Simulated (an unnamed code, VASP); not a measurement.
**Two plane-wave programs on CdTe**

INCAR

```
SYSTEM = CdTe
PREC     = Accurate       ! precision mode
ENCUT    = 520            ! plane-wave cutoff, eV
EDIFF    = 1E-6           ! SCF threshold, eV
ISMEAR   = 0              ! smearing method
SIGMA    = 0.01           ! smearing width, eV
LREAL    = .False.        ! projectors in reciprocal space
LASPH    = .True.         ! aspherical terms in the spheres
NELM     = 80             ! most SCF steps
ALGO     = Normal         ! electronic algorithm
ISIF     = 2              ! what is computed and relaxed
LWAVE    = .False.        ! write WAVECAR
LCHARG   = .False.        ! write CHGCAR
GGA      = PE             ! functional
NBANDS   = 26             ! bands
```

File KPOINTS:

```
regular mesh
0
Gamma
  6 4 6
  0 0 0
```

Contents of POSCAR:

```
CdTe
1.0
    4.5820519421      0.0000000000      0.0000000000
    0.0000000000      6.4800000000      0.0000000000
    0.0000000000      0.0000000000      4.6736929809
Cd Te
2 2
Direct
    0.0000000000      0.0000000000      0.0000000000
    0.5000000000      0.5000000000      0.5000000000
    0.5000000000      0.2500000000      0.0000000000
    0.0000000000      0.7500000000      0.5000000000
```

Input for the unnamed code:

```yaml
crystal:
  lattice:
    - [4.5820519421, 0.0, 0.0]
    - [0.0, 6.48, 0.0]
    - [0.0, 0.0, 4.6736929809]
  atoms:
    - { symbol: Cd, position: [0.0, 0.0, 0.0] }
    - { symbol: Te, position: [0.5, 0.25, 0.0] }
    - { symbol: Cd, position: [0.5, 0.5, 0.5] }
    - { symbol: Te, position: [0.0, 0.75, 0.5] }
scf:
  occupations: { method: gaussian, width: 0.01 }
  n_extra_bands: 4
output:
  write_density: true
  write_potential: true
  elf: true
  volumetric_format: npy
kpoints:
  mp_grid: { grid: [6, 4, 6] }
hamiltonian:
  xc: pbe
```

Alike in both runs: task single point; functional PBE; k mesh 6 × 4 × 6; occupations gaussian, width 0.01 eV; no spin polarisation.

```csv
,VASP,unnamed code
version,VASP 6.6.1,unnamed code
potentials or method,"VASP PAW PBE potentials, release 64 (Cd, Te)","scalar-relativistic, plane waves, PAW"
plane-wave cutoff (eV),520,420
valence electrons in the cell,36,72
```

|  | VASP | unnamed code | unnamed code less VASP |
| --- | --- | --- | --- |
| gap on the k mesh at the Fermi level (eV) | 0.70 | 0.70 | +0.002 |
| least direct gap on the mesh (eV) | 0.70 | 0.70 | +0.002 |

The functional is the same, so the differences come from potentials, cutoffs and numerics. VASP's potentials hold 36 valence electrons a cell and the unnamed code's 72, so a difference there can come from the potentials and not from the codes.

Neither program's run includes spin-orbit coupling.

Cost of the runs:

|  | unnamed code | VASP |
| --- | --- | --- |
| wall time | 3.5 s | not given |
| run on | 4 threads | 1 core |
| processor | Intel Xeon 6975P-C (Granite Rapids) | Intel Xeon Platinum 8375C (Ice Lake) |
| launch command | `dft run input.yaml --threads 4 --pin off --max-ram 11264MiB --backend cpu --events-out ev --progress --plain --runs-dir out` | `mpirun -np 1 vasp_std > vasp.out` |

Each run was timed once on a shared host, so it is rough. A run may also have computed things that aren't shown. The unnamed code was a development build. These times show the scale of the cost.
